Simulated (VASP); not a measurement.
**C13O: single point with PBE**

C13O, a wire with vacuum:

```xyz
14
Lattice="4.9327 0.0000 0.0000 0.0000 8.5223 0.0000 0.0000 0.0000 22.9416" Properties=species:S:1:pos:R:3 pbc="T T T"
C     0.0000    0.0000    4.0000
C     2.4663    0.0000    4.0000
C     1.2332    0.0000    4.7120
C     3.6995    0.0000    4.7120
C     1.2332    0.0000    6.1359
C     3.6995    0.0000    6.1359
C     0.0000    0.0000    6.8300
C     2.4663    0.0000    6.8300
C     0.0000    0.0000    8.3191
C     2.4663    0.0000    8.3191
C     1.2332    0.0000    8.9416
C     3.6995    0.0000    8.9416
C     0.6166    7.7478   11.5416
O     0.6166    9.2968   11.5416
```

```
Program             : VASP 6.6.1
Task                : single point
Functional          : PBE
Potentials or basis : VASP PAW PBE potentials, release 64 (C, O)
Cutoff              : 520 eV
k mesh              : 6 × 3 × 1
Occupations         : gaussian, width 0.1 eV
Spin                : no spin polarisation
```

The largest force is 11.765 eV/Å. The band gap on the k mesh is 0.07 eV.

Forces on the atoms (eV/Å):
```
C    -0.031   0.005   1.665
C     0.031  -0.004   1.635
C     0.014   0.005  -3.234
C    -0.017  -0.005  -3.150
C     0.050  -0.001   1.437
C    -0.046  -0.012   1.467
C     0.041   0.019   0.185
C    -0.051   0.038   0.069
C    -0.063   0.117   0.153
C     0.095   0.103  -0.233
C     0.098  -0.546  -0.084
C    -0.137  -0.153   0.264
C     0.098  11.746  -0.661
O    -0.082 -11.312   0.487
```

Levels at points of the mesh, in eV from the valence-band top:
```csv
k point,band 25,band 26,band 27,band 28,band 29,band 30,band 31,band 32,band 33,band 34
"(0.00, 0.00, 0.00)",-2.04,-2.01,-0.48,-0.24,-0.22,0.45,0.69,1.02,1.39,1.54
"(0.50, 0.00, 0.00)",-3.04,-1.62,-1.58,-0.04,0.00,0.07,0.12,1.27,1.46,3.04
```

Run time: 22 min on 1 thread of Intel(R) Xeon(R) Platinum 8488C (Sapphire Rapids) (shared host), peak memory 1 GiB.
